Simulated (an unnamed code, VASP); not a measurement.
**W in VASP and in the unnamed code**

```
W
1.0
     3.13483    0.00000    0.00000
     0.00000    3.13483    0.00000
     0.00000    0.00000   23.83710
W
6
Direct
  0.25000 0.25000 0.34226
  0.75000 0.75000 0.40018
  0.25000 0.25000 0.46801
  0.75000 0.75000 0.53199
  0.25000 0.25000 0.59982
  0.75000 0.75000 0.65774
```

Alike in both runs: task single point; functional LDA; k mesh 13 × 13 × 1; occupations fermi-dirac, width 0.08 eV; no spin polarisation.

|  | VASP | unnamed code |
| --- | --- | --- |
| version | VASP 6.6.1 | unnamed code |
| potentials or method | VASP PAW LDA potentials, release 64 (W_sv) | PAW with the unnamed code's default frozen-core files, scalar-relativistic |
| plane-wave cutoff (eV) | 520 | 420 |
| valence electrons in the cell | 84 | 84 |

|  | VASP | unnamed code | unnamed code less VASP |
| --- | --- | --- | --- |
| rms of the force components (eV/Å) | 0.050 | 0.002 | -0.0479 |

LDA's correlation is that of Perdew and Zunger in VASP and of Perdew and Wang (1992) in the unnamed code. Atom by atom the forces differ by 0.049 eV/Å (rms over components).

Neither program's run includes spin-orbit coupling.

How long it took:

|  | VASP | unnamed code |
| --- | --- | --- |
| wall time | not given | 36 s |
| run on | 1 core | 2 threads |
| processor | Intel Xeon 6975P-C (Granite Rapids) | Intel Xeon 6975P-C (Granite Rapids) |
| launch command | `mpirun -np 1 vasp_std > vasp.out` | `dft run input.yaml --threads 2 --pin off --max-ram 4096MiB --backend cpu --events-out ev --progress --plain --runs-dir out` |

Each run was timed once on a shared host, so it is rough. A run may also have computed things that aren't shown. The unnamed code was a development build.
